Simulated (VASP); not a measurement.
NiO: relaxation of cell and atoms with PBEsol

The system is NiO.

```
Ni O
1.0
     5.55178    0.00000    0.00000
     0.00000    5.55178    0.00000
     0.00000    0.00000    2.79686
Ni O
4 4
Direct
  0.14621 0.14621 0.50000
  0.85379 0.85379 0.50000
  0.64621 0.35379 0.00000
  0.35379 0.64621 0.00000
  0.80449 0.19551 0.50000
  0.19551 0.80449 0.50000
  0.69551 0.69551 0.00000
  0.30449 0.30449 0.00000
```

```
Program                : VASP 6.6.1
Task                   : relaxation of cell and atoms
Functional             : PBEsol
Potentials or basis    : VASP PAW PBE potentials, release 64 (Ni, O)
Cutoff                 : 600 eV
k mesh                 : 6 × 6 × 12
Occupations            : gaussian, width 0.1 eV
Spin                   : no spin polarisation
Dipole correction      : no
Further INCAR settings : ALGO = Normal; EDIFF = 1e-06; IBRION = 2; EDIFFG = -0.01; NSW = 80; ISIF = 3
```

```
Relaxed volume                        : 10.80 Å³/atom
Relaxed cell                          : a = 5.529 Å, b = 5.529 Å, c = 2.827 Å, α = 90.00°, β = 90.00°, γ = 90.00°
Space group after relaxing (to 0.1 Å) : P4_2/mnm (No. 136)
Energy gained by relaxing             : 0.6 meV/atom
Ionic steps                           : 5
Pressure after relaxing               : 0.0 GPa
Largest force after relaxing          : 0.004 eV/Å
Band gap on the k mesh                : zero (bands 32 and 33 overlap by 1.18 eV)
```

Forces in eV/Å, atoms in the order of the input:
```
Ni  -0.002 -0.002  0.000
Ni   0.002  0.002  0.000
Ni  -0.002  0.002  0.000
Ni   0.002 -0.002  0.000
O    0.003 -0.003  0.000
O   -0.003  0.003  0.000
O   -0.003 -0.003  0.000
O    0.003  0.003  0.000
```

Stress tensor (GPa, compression positive):
```
-0.04  0.00  0.00
 0.00 -0.04  0.00
 0.00  0.00  0.04
```

The path:
| step | energy change (eV) | largest force (eV/Å) | pressure (GPa) | volume (Å³) |
| --- | --- | --- | --- | --- |
| 1 | 0.0000 | 0.0164 | 0.18 | 86.21 |
| 2 | -0.0024 | 0.0507 | 0.00 | 86.36 |
| 3 | -0.0033 | 0.0837 | -0.21 | 86.50 |
| 4 | -0.0047 | 0.0194 | -0.04 | 86.45 |
| 5 | -0.0048 | 0.0042 | -0.01 | 86.42 |

Final structure:
```xyz
8
Lattice="5.5289 0.0000 0.0000 0.0000 5.5289 0.0000 0.0000 0.0000 2.8273" Properties=species:S:1:pos:R:3 pbc="T T T"
Ni    0.8134    0.8134    1.4136
Ni    4.7155    4.7155    1.4136
Ni    3.5778    1.9510    0.0000
Ni    1.9510    3.5778    0.0000
O     4.4458    1.0831    1.4136
O     1.0831    4.4458    1.4136
O     3.8475    3.8475    0.0000
O     1.6814    1.6814    0.0000
```

Levels at points of the mesh, in eV from the Fermi level:
```csv
k point,band 29,band 30,band 31,band 32,band 33,band 34,band 35,band 36
"(0.00, 0.00, 0.00)",-0.92,-0.92,0.11,0.61,0.61,0.92,0.94,0.96
"(0.50, 0.00, 0.00)",-0.24,-0.24,-0.10,-0.10,0.53,0.53,0.78,0.78
"(0.50, 0.50, 0.00)",-0.25,-0.25,-0.20,-0.20,0.08,0.08,0.64,0.64
"(0.00, 0.00, 0.50)",-0.99,-0.99,-0.76,-0.76,-0.42,-0.42,0.45,0.45
"(0.50, 0.00, 0.50)",-0.79,-0.79,-0.57,-0.57,-0.57,-0.57,0.28,0.28
"(0.50, 0.50, 0.50)",-0.95,-0.95,-0.77,-0.77,0.01,0.01,0.07,0.07
```

It took 6.8 min on 1 thread of Intel(R) Xeon(R) 6975P-C (Granite Rapids), with other jobs on the host, peak memory 0.38 GiB.

Caveat: the PAW data sets were made with another functional, which shifts forces and pressure a little; the run has no spin polarisation; semilocal functionals often make such compounds metallic where correlation or magnetic order opens a gap, which also shifts bond lengths. Spin polarisation is off, so any magnetic state and its effect on volume and gap are missing.
